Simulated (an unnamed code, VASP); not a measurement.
One calculation of Hg, two programs

File INCAR:

```
ALGO = Normal
EDIFF = 1E-7
EDIFFG = -0.01
ENCUT = 500
GGA = PS
GGA_COMPAT = F
IBRION = 2
ISIF = 3
ISMEAR = -1
LASPH = T
LCHARG = F
LREAL = F
LWAVE = F
NELM = 120
NELMIN = 4
NSW = 80
PREC = Accurate
SIGMA = 0.1
```

The input KPOINTS:

```
k-points
0
Gamma
  11 11 11
```

POSCAR

```
Hg
1.0
    2.9208326038      0.0000000000      0.0000000000
    0.0000000000      2.9208326038      0.0000000000
    0.0000000000      0.0000000000      2.9208326038
Hg
1
Direct
    0.0000000000      0.0000000000      0.0000000000
```

Input for the unnamed code:

```yaml
crystal:
  lattice:
    - [2.9208326038, 0.0, 0.0]
    - [0.0, 2.9208326038, 0.0]
    - [0.0, 0.0, 2.9208326038]
  atoms:
    - { symbol: Hg, position: [0.0, 0.0, 0.0] }
hamiltonian:
  xc: pbesol
  pseudopotentials:
    kind: paw
    paw:
      Hg: "pseudopotentials/Hg.paw"
basis:
  ecutwfc: 420
  fft_grid_basis: typed
kpoints:
  mp_grid: { grid: [11, 11, 11], shift: [0, 0, 0] }
magnetization:
  spin_polarized: false
scf:
  occupations: { method: fermi_dirac, width: 0.1 }
relax:
  max_steps: 60
  f_tol: 0.01
  cell: {}
```

Alike in both runs: task relaxation of cell and atoms; functional PBEsol; k mesh 11 × 11 × 11; occupations fermi-dirac, width 0.1 eV; no spin polarisation.

|  | VASP | unnamed code |
| --- | --- | --- |
| version | VASP 6.6.1 | unnamed code |
| potentials or method | VASP PAW PBE potentials, release 64 (Hg) | plane waves (420 eV) with PAW, scalar-relativistic |
| plane-wave cutoff (eV) | 500 | 420 |
| valence electrons in the cell | 12 | 20 |

The unnamed code gave:

* relaxed volume (Å³/atom): 25.57
* relaxed length of the cell vector where the two differ most in proportion (Å): 2.946

Estimate VASP's values.

relaxed volume (Å³/atom): 25.85; relaxed length of the cell vector where the two differ most in proportion (Å): 2.957.

VASP's potentials were made for PBE, not for PBEsol, and the unnamed code warns of the same on its side. VASP's potentials hold 12 valence electrons a cell and the unnamed code's 20, so a difference there can come from the potentials and not from the codes.

Neither program's run includes spin-orbit coupling.
